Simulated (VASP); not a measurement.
# Si3As (Pm-3m) in VASP: further runs

The runs below take Si3As through single point, relaxation of cell and atoms, with PBE.

All numbers are computed with VASP 6.6.1; they aren't measurements. Logs are shortened: lines on timing, memory, paths and dates and some standing lists are left out, and cuts for length are marked.

### Step 1. The cell of the first run

The structure is cubic, space group Pm-3m (No. 221). Conventional cell: a = 4.019 Å, b = 4.019 Å, c = 4.019 Å, α = 90.00°, β = 90.00°, γ = 90.00°. Within 3.7 Å of Si (site symmetry 4/mmm) lie 8 Si at 2.84 Å and 4 As at 2.84 Å. Within 3.7 Å of As (site symmetry m-3m) lie 12 Si at 2.84 Å.

The cell was generated, and may not be a known phase.

### Step 2. Single point, PBE

File INCAR:

```
  PREC = Accurate
  ENCUT = 520
  EDIFF = 1E-6
  ISMEAR = 0
  SIGMA = 0.1
  LREAL = F
  LASPH = T
  NELM = 60
  ALGO = Normal
  ISIF = 2
  LWAVE = F
  LCHARG = F
  GGA = PE
  NBANDS = 16
```

File KPOINTS:

```
regular mesh
0
Gamma
  12 12 12
```

File POSCAR:

```
Si3As
1.0
    4.0190346666      0.0000000000      0.0000000000
    0.0000000000      4.0190346666      0.0000000000
    0.0000000000      0.0000000000      4.0190346666
Si As
3 1
Direct
    0.0000000000      0.5000000000      0.5000000000
    0.5000000000      0.0000000000      0.5000000000
    0.5000000000      0.5000000000      0.0000000000
    0.0000000000      0.0000000000      0.0000000000
```

Potentials or basis: VASP PAW PBE potentials, release 64 (Si, As).

Launch:

```
$ cat potpaw_PBE.64/Si/POTCAR potpaw_PBE.64/As/POTCAR > POTCAR
$ mpirun -np 1 vasp_std > vasp.out
```

OUTCAR:

```text
PREC = Accurate
   ENCUT = 520
   EDIFF = 1E-6
   ISMEAR = 0
   LREAL = F
   LASPH = T
   NELM = 60
   ISIF = 2
   GGA = PE

 ion  position               nearest neighbor table
   1  0.000  0.500  0.500-   2 2.84   3 2.84   4 2.84   3 2.84   4 2.84   2 2.84   4 2.84   4 2.84
                             2 2.84   3 2.84   3 2.84   2 2.84
   2  0.500  0.000  0.500-   1 2.84   3 2.84   4 2.84   3 2.84   4 2.84   1 2.84   3 2.84   3 2.84
                             1 2.84   4 2.84   4 2.84   1 2.84
   3  0.500  0.500  0.000-   1 2.84   2 2.84   4 2.84   1 2.84   2 2.84   2 2.84   4 2.84   2 2.84
                             1 2.84   4 2.84   1 2.84   4 2.84
   4  0.000  0.000  0.000-   1 2.84   2 2.84   3 2.84   1 2.84   2 2.84   1 2.84   3 2.84   1 2.84
                             2 2.84   3 2.84   2 2.84   3 2.84

  LATTYP: Found a simple cubic cell.
 ALAT       =     4.0190346666

  Lattice vectors:

 A1 = (   4.0190346666,   0.0000000000,   0.0000000000)
 A2 = (   0.0000000000,   4.0190346666,   0.0000000000)
 A3 = (   0.0000000000,   0.0000000000,   4.0190346666)

Analysis of symmetry for initial positions (statically):
=====================================================================
 Subroutine PRICEL returns:
 Original cell was already a primitive cell.

 Routine SETGRP: Setting up the symmetry group for a
 simple cubic supercell.

 Subroutine GETGRP returns: Found 48 space group operations
 (whereof 48 operations were pure point group operations)
 out of a pool of 48 trial point group operations.

The static configuration has the point symmetry O_h .

Analysis of symmetry for dynamics (positions and initial velocities):
=====================================================================
 Subroutine PRICEL returns:
 Original cell was already a primitive cell.

 Routine SETGRP: Setting up the symmetry group for a
 simple cubic supercell.

 Subroutine GETGRP returns: Found 48 space group operations
 (whereof 48 operations were pure point group operations)
 out of a pool of 48 trial point group operations.

The dynamic configuration has the point symmetry O_h .

 Subroutine INISYM returns: Found 48 space group operations
 (whereof 48 operations are pure point group operations),
 and found     1 'primitive' translations

----------------------------------------------------------------------------------------

                                     Primitive cell

  volume of cell :      64.9180

  direct lattice vectors                    reciprocal lattice vectors
     4.019034667  0.000000000  0.000000000     0.248815968  0.000000000  0.000000000
     0.000000000  4.019034667  0.000000000     0.000000000  0.248815968  0.000000000
     0.000000000  0.000000000  4.019034667     0.000000000  0.000000000  0.248815968

  length of vectors
     4.019034667  4.019034667  4.019034667     0.248815968  0.248815968  0.248815968

  position of ions in fractional coordinates (direct lattice)
     0.000000000  0.500000000  0.500000000
     0.500000000  0.000000000  0.500000000
     0.500000000  0.500000000  0.000000000
     0.000000000  0.000000000  0.000000000

  ion indices of the primitive-cell ions
   primitive index   ion index
                 1           1
                 2           2
                 3           3
                 4           4

----------------------------------------------------------------------------------------

 KPOINTS: regular mesh

Automatic generation of k-mesh.
 Grid dimensions read from file:
 generate k-points for:   12   12   12

 Generating k-lattice:

  Cartesian coordinates                     Fractional coordinates (reciprocal lattice)
     0.020734664  0.000000000  0.000000000     0.083333333  0.000000000  0.000000000
     0.000000000  0.020734664  0.000000000     0.000000000  0.083333333  0.000000000
     0.000000000  0.000000000  0.020734664     0.000000000  0.000000000  0.083333333

  Length of vectors
     0.020734664  0.020734664  0.020734664

  Shift w.r.t. Gamma in fractional coordinates (k-lattice)
     0.000000000  0.000000000  0.000000000

 Subroutine IBZKPT returns following result:
 ===========================================

 Found     84 irreducible k-points:

 Following reciprocal coordinates:
            Coordinates               Weight
  0.000000  0.000000  0.000000      1.000000
  0.083333  0.000000  0.000000      6.000000
  0.166667  0.000000  0.000000      6.000000
  0.250000  0.000000  0.000000      6.000000
  0.333333  0.000000  0.000000      6.000000
  0.416667  0.000000  0.000000      6.000000
[... 16 lines left out ...]
  0.333333  0.333333  0.000000     12.000000
  0.416667  0.333333  0.000000     24.000000
 [... further k-points ...]
   k-points           NKPTS =     84   k-points in BZ     NKDIM =     84   number of bands    NBANDS=     16
   number of dos      NEDOS =    301   number of ions     NIONS =      4
   total plane-waves  NPLWV =  27000
   dimension x,y,z NGX =    30 NGY =   30 NGZ =   30
   dimension x,y,z NGXF=    60 NGYF=   60 NGZF=   60
   ions per type =               3   1
   NGX,Y,Z   is equivalent  to a cutoff of  12.41, 12.41, 12.41 a.u.
   NGXF,Y,Z  is equivalent  to a cutoff of  24.82, 24.82, 24.82 a.u.
 SYSTEM =  unknown system
   PREC   = accura    normal or accurate (medium, high low for compatibility)
   ISTART =      0    job   : 0-new  1-cont  2-samecut
   ICHARG =      2    charge: 1-file 2-atom 10-const
   ISPIN  =      1    spin polarized calculation?
   LNONCOLLINEAR =      F non collinear calculations
   LSORBIT =      F    spin-orbit coupling
   LASPH  =      T    aspherical Exc in radial PAW
   ENCUT  =  520.0 eV  38.22 Ry    6.18 a.u.   7.47  7.47  7.47*2*pi/ulx,y,z
   NELM   =     60;   NELMIN=  2; NELMDL= -5     # of ELM steps
   EDIFF  = 0.1E-05   stopping-criterion for ELM
   LREAL  =      F    real-space projection
   EDIFFG = 0.1E-04   stopping-criterion for IOM
   NSW    =      0    number of steps for IOM
   IBRION =     -1    ionic relax: 0-MD 1-quasi-New 2-CG
   NFREE  =      0    steps in history (QN), initial steepest desc. (CG)
   ISIF   =      2    stress and relaxation
   ISYM   =      2    0-nonsym 1-usesym 2-fastsym
   POTIM  = 0.5000    time-step for ionic-motion
   TEBEG  =    0.0;   TEEND  =   0.0 temperature during run
   PSTRESS=    0.0 pullay stress
   NELECT =      17.0000    total number of electrons
   NUPDOWN=      -1.0000    fix difference up-down
   EMIN   =  10.00;   EMAX   =-10.00  energy-range for DOS
   EFERMI =   0.00;   METHOD = LEGACY
   ISMEAR =     0;   SIGMA  =   0.10  broadening in eV -4-tet -1-fermi 0-gaus
   EFERMI_NEDOS =   21; number of points for ismear=-14 and -15
   IALGO  =     38    algorithm
   IMIX   =      4    mixing-type and parameters
     AMIX     =   0.40;   BMIX     =  1.00
     AMIX_MAG =   1.60;   BMIX_MAG =  1.00
  volume/ion in A,a.u.               =      16.23       109.52
  Fermi-wavevector in a.u.,A,eV,Ry     =   1.047376  1.979254 14.925550  1.096997
  Thomas-Fermi vector in A             =   2.182254
   LORBIT       =      0    0 simple, 1 ext, 2 COOP (PROOUT), +10 PAW based schemes
   GGA     = PE    functional components
   LHFCALC =     F    Hartree Fock is set to
   AEXX    =    0.0000 exact exchange contribution
   IVDW    =     0    specifies the selected vdW correction
   LEPSILON=     F    determine dielectric tensor
   LRPA    =     F    only Hartree local field effects (RPA)
 non-spin polarized calculation
 Gauss-broadening in eV      SIGMA  =   0.10
  energy-cutoff  :      520.00
  volume of cell :       64.92
 maximum number of plane-waves:      1777
 NGX is ok and might be reduce to    30

 number of electron      17.0000004 magnetization

 Free energy of the ion-electron system (eV)
  ---------------------------------------------------
  ext. energy  EPLUGINS =         0.00000000
  ---------------------------------------------------
  free energy    TOTEN  =       -18.54076467 eV

  energy without entropy =      -18.52780078  energy(sigma->0) =      -18.53428273

 E-fermi :   8.7085     XC(G=0): -10.9247

 val. band max:        8.7038337260   @ k =   0.4167   0.3333   0.1667
 cond. band min:       8.7180905862   @ k =   0.4167   0.3333   0.0000
 fundamental gap:      0.0142568602
 Fermi energy:         8.7085022854

 k-point     1 :       0.0000    0.0000    0.0000
  band No.  band energies     occupation
      1      -5.9011      2.00000
      2       1.3981      2.00000
      3       3.3079      2.00000
      4       3.3079      2.00000
      5       3.3079      2.00000
      6       4.1068      2.00000
[... 8 lines left out ...]
     15      13.4336      0.00000
     16      13.4336      0.00000

 k-point     2 :       0.0833    0.0000    0.0000
  band No.  band energies     occupation
      1      -5.8432      2.00000
      2       1.0767      2.00000
      3       2.8307      2.00000
      4       3.3674      2.00000
      5       3.3674      2.00000
      6       4.1595      2.00000
[... 8 lines left out ...]
     15      14.0229      0.00000
     16      14.1454      0.00000

 k-point     3 :       0.1667    0.0000    0.0000
  band No.  band energies     occupation
      1      -5.6708      2.00000
      2       0.2276      2.00000
      3       2.6661      2.00000
      4       3.5454      2.00000
      5       3.5454      2.00000
      6       4.3149      2.00000
[... 8 lines left out ...]
     15      14.5847      0.00000
     16      15.4681      0.00000

 k-point     4 :       0.2500    0.0000    0.0000
  band No.  band energies     occupation
      1      -5.3899      2.00000
      2      -0.7584      2.00000
      3       2.7707      2.00000
      4       3.8394      2.00000
      5       3.8394      2.00000
      6       4.5633      2.00000
[... 8 lines left out ...]
     15      15.0609      0.00000
     16      15.4791      0.00000
[... 324 lines left out ...]
 k-point    22 :       0.5000    0.2500    0.0000
  band No.  band energies     occupation
      1      -3.9399      2.00000
      2      -2.2023      2.00000
      3       1.0116      2.00000
      4       2.1993      2.00000
      5       5.5900      2.00000
      6       5.8355      2.00000
[... 8 lines left out ...]
     15      14.2947      0.00000
     16      14.5123      0.00000

 k-point    23 :       0.3333    0.3333    0.0000
  band No.  band energies     occupation
      1      -4.1819      2.00000
      2      -1.1350      2.00000
      3      -0.1927      2.00000
      4       2.3217      2.00000
      5       5.1696      2.00000
      6       5.5556      2.00000
[... 8 lines left out ...]
     15      12.7288      0.00000
     16      15.9063      0.00000

 k-point    24 :       0.4167    0.3333    0.0000
  band No.  band energies     occupation
      1      -3.8195      2.00000
      2      -1.5164      2.00000
      3      -0.0648      2.00000
      4       1.5770      2.00000
      5       5.6445      2.00000
      6       5.9473      2.00000
[... 8 lines left out ...]
     15      13.1220      0.00000
     16      16.1903      0.00000

 [... further k-points ...]
[... 5 lines left out ...]
  --------------------------------------------------------------------------------------
  -------------------------------------------------------------------------------------
  Total        0.0142316      0.0142316      0.0142316     -0.0000000     -0.0000000      0.0000000
  in kB        0.3512364      0.3512364      0.3512364     -0.0000000     -0.0000000      0.0000000
  external PRESSURE =       0.3512364 kB  Pullay stress =       0.0000000 kB

 VOLUME and BASIS-vectors are now :
 -----------------------------------------------------------------------------
  energy-cutoff  :      520.00
  volume of cell :       64.92
      direct lattice vectors                 reciprocal lattice vectors
     4.019034667  0.000000000  0.000000000     0.248815968  0.000000000  0.000000000
     0.000000000  4.019034667  0.000000000     0.000000000  0.248815968  0.000000000
     0.000000000  0.000000000  4.019034667     0.000000000  0.000000000  0.248815968

 POSITION                                       TOTAL-FORCE (eV/Angst)
 -----------------------------------------------------------------------------------
      0.00000      2.00952      2.00952         0.000000      0.000000      0.000000
      2.00952      0.00000      2.00952         0.000000      0.000000      0.000000
      2.00952      2.00952      0.00000         0.000000      0.000000      0.000000
      0.00000      0.00000      0.00000         0.000000      0.000000      0.000000
 -----------------------------------------------------------------------------------
    total drift:                               -0.000000      0.000000     -0.000000

  FREE ENERGIE OF THE ION-ELECTRON SYSTEM (eV)
  ---------------------------------------------------
  free  energy   TOTEN  =       -18.5407646727 eV

  energy  without entropy=      -18.5278007815  energy(sigma->0) =      -18.53428273
```

Run time: 28 s. Hardware: 1 thread of Intel Xeon 8481C, shared host; peak memory 0.22 GiB.

What came out:

```yaml
Free_energy: -18.5408 eV
Pressure: 0.0 GPa
Band_gap_on_the_k_mesh: zero (an odd number of electrons rules out a gap without spin polarisation)
```

Levels at points of the mesh, in eV from the Fermi level:
```tsv
k point	band 6	band 7	band 8	band 9	band 10	band 11
(0.00, 0.00, 0.00)	-4.60	-4.60	1.83	1.83	1.83	2.68
(0.50, 0.00, 0.00)	-3.36	-2.75	-2.75	-1.81	-1.17	3.87
(0.50, 0.50, 0.00)	-1.67	-0.78	-0.78	-0.69	-0.61	-0.61
(0.50, 0.50, 0.50)	-6.91	-6.91	-6.31	6.00	6.00	6.00
```

Caveat: an odd number of electrons without spin polarisation forces a metal; a magnetic or distorted state may lie lower.

### Step 3. Relaxation of cell and atoms, PBE

This run uses another cell than the first one, of 16.70 Å³/atom.

File INCAR:

```
SYSTEM = Si3As
PREC = Accurate ; ENCUT = 600
EDIFF = 1E-7 ; ISMEAR = 0
SIGMA = 0.1 ; LREAL = .FALSE.
LASPH = .TRUE. ; NELM = 100
ALGO = Normal ; ISIF = 3
LWAVE = .FALSE. ; LCHARG = .FALSE.
GGA = PE ; IBRION = 2
NSW = 100 ; EDIFFG = -0.01
```

File KPOINTS:

```
Automatic mesh
0
G
  12 12 12
  0 0 0
```

File POSCAR:

```
Si3As
1.0
    4.0577092374      0.0000000000      0.0000000000
    0.0000000000      4.0577092374      0.0000000000
    0.0000000000      0.0000000000      4.0577092374
Si As
3 1
Direct
    0.0000000000      0.5000000000      0.5000000000
    0.5000000000      0.0000000000      0.5000000000
    0.5000000000      0.5000000000      0.0000000000
    0.0000000000      0.0000000000      0.0000000000
```

Potentials or basis: VASP PAW PBE potentials, release 64 (Si, As).

Launch:

```
$ cat potpaw_PBE.64/Si/POTCAR potpaw_PBE.64/As/POTCAR > POTCAR
$ mpirun -np 1 vasp_std > vasp.out
```

Run time: 79 s. Hardware: 1 thread of Intel Xeon 8481C, shared host; peak memory 0.24 GiB.

Results (log left out):

```
Free energy                           : -18.5409 eV
Relaxed volume                        : 16.24 Å³/atom
Relaxed cell                          : a = 4.020 Å, b = 4.020 Å, c = 4.020 Å, α = 90.00°, β = 90.00°, γ = 90.00°
Space group after relaxing (to 0.1 Å) : Pm-3m (No. 221)
Energy gained by relaxing             : 3.0 meV/atom
Ionic steps                           : 3
Pressure after relaxing               : 0.0 GPa
```

The path:
| step | energy change (eV) | largest force (eV/Å) | pressure (GPa) | volume (Å³) |
| --- | --- | --- | --- | --- |
| 1 | 0.0000 | 0.0000 | -2.01 | 66.81 |
| 2 | -0.0119 | 0.0000 | 0.18 | 64.80 |
| 3 | -0.0120 | 0.0000 | 0.00 | 64.95 |

Final structure:
```cif
data_structure
_symmetry_space_group_name_H-M 'P 1'
_symmetry_Int_Tables_number 1
_cell_length_a 4.0197
_cell_length_b 4.0197
_cell_length_c 4.0197
_cell_angle_alpha 90.000
_cell_angle_beta 90.000
_cell_angle_gamma 90.000
_cell_volume 64.95
loop_
_atom_site_label
_atom_site_type_symbol
_atom_site_fract_x
_atom_site_fract_y
_atom_site_fract_z
_atom_site_occupancy
Si1 Si 0.00000 0.50000 0.50000 1
Si2 Si 0.50000 0.00000 0.50000 1
Si3 Si 0.50000 0.50000 0.00000 1
As1 As 0.00000 0.00000 0.00000 1
```

Levels at points of the mesh, in eV from the Fermi level:
```
           k point  band 4  band 5  band 6  band 7  band 8  band 9  band 10  band 11  band 12
(0.00, 0.00, 0.00)   -5.40   -5.40   -4.60   -4.60    1.83    1.83     1.83     2.67     2.67
(0.50, 0.00, 0.00)   -3.63   -3.63   -3.36   -2.75   -2.75   -1.81    -1.17     3.87     3.87
(0.50, 0.50, 0.00)   -9.08   -2.07   -1.67   -0.78   -0.78   -0.68    -0.61    -0.61    -0.18
(0.50, 0.50, 0.50)   -7.40   -6.91   -6.91   -6.91   -6.30    6.00     6.00     6.00     7.36
```

Caveat: the highest band is partly filled, so the run has too few bands.

[end of part 1 of 2]

The gap in the log of VASP goes by the Fermi energy; the results here count the filled bands.